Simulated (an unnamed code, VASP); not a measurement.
# Ti: VASP beside the unnamed code

The input INCAR:

```
  ALGO = Normal
  EDIFF = 1E-7
  EDIFFG = -0.015
  ENCUT = 500
  GGA = PE
  GGA_COMPAT = F
  IBRION = 2
  ISIF = 3
  ISMEAR = 0
  LASPH = T
  LCHARG = F
  LREAL = F
  LWAVE = F
  NELM = 120
  NELMIN = 4
  NSW = 80
  PREC = Accurate
  SIGMA = 0.1
```

Contents of KPOINTS:

```
k-points
0
Gamma
  12 12 8
```

POSCAR

```
Ti
1.0
    2.2897681505     -3.9659947743      0.0000000000
   -4.5795363010      0.0000000000      0.0000000000
    0.0000000000      0.0000000000     -5.6643452948
Ti
6
Direct
    0.0000000000      1.0000000000      0.5000000000
    0.0000000000      1.0000000000      0.0000000000
    0.3333333333      0.6666666667      0.2500000000
    0.3333333333      0.6666666667      0.7500000000
    0.6666666667      0.3333333333      0.2500000000
    0.6666666667      0.3333333333      0.7500000000
```

Input for the unnamed code:

```yaml
crystal:
  lattice:
    - [2.2897681505, -3.9659947743, 0.0]
    - [-4.579536301, 0.0, 0.0]
    - [0.0, 0.0, -5.6643452948]
  atoms:
    - { symbol: Ti, position: [0.0, 1.0, 0.5] }
    - { symbol: Ti, position: [0.0, 1.0, 0.0] }
    - { symbol: Ti, position: [0.3333333333, 0.6666666667, 0.25] }
    - { symbol: Ti, position: [0.3333333333, 0.6666666667, 0.75] }
    - { symbol: Ti, position: [0.6666666667, 0.3333333333, 0.25] }
    - { symbol: Ti, position: [0.6666666667, 0.3333333333, 0.75] }
basis:
  ecutwfc: 420
kpoints:
  mp_grid: { grid: [12, 12, 8] }
hamiltonian:
  xc: pbe
scf:
  occupations: { method: gaussian, width: 0.1 }
output:
  forces: true
  stress: true
  eigenvalues: true
relax:
  adjacent_minimum: "off"
  f_tol: 0.015
  max_steps: 60
  cell: { stress_tol: 0.15 }
```

Alike in both runs: task relaxation of cell and atoms; functional PBE; k mesh 12 × 12 × 8; occupations gaussian, width 0.1 eV; no spin polarisation.

|  | VASP | unnamed code |
| --- | --- | --- |
| version | VASP 6.6.1 | unnamed code |
| potentials or method | VASP PAW PBE potentials, release 64 (Ti_sv) | scalar-relativistic, plane waves, PAW |
| plane-wave cutoff (eV) | 500 | 420 |
| valence electrons in the cell | 72 | 72 |

|  | VASP | unnamed code | unnamed code less VASP |
| --- | --- | --- | --- |
| gap on the k mesh at the Fermi level, each at its own relaxed structure (eV) | none | none | - |
| relaxed volume (Å³/atom) | 17.10 | 17.15 | +0.046 |
| relaxed length of the cell vector where the two differ most in proportion (Å) | 5.659 | 5.664 | +0.0054 |

A gap of «none» marks a metal or a gap that the smearing closes.

Time and hardware:

- unnamed code: 25 s of wall time on 1 thread of an Intel Xeon 6975P-C (Granite Rapids), started by `dft run input.yaml --threads 1 --pin off --max-ram 2560MiB --backend cpu --events-out ev --progress --plain --runs-dir out`.

Each run was timed once on a host shared with other jobs, which can slow it. The unnamed code's time covers its whole relaxation, of 2 steps. The unnamed code was a development build.
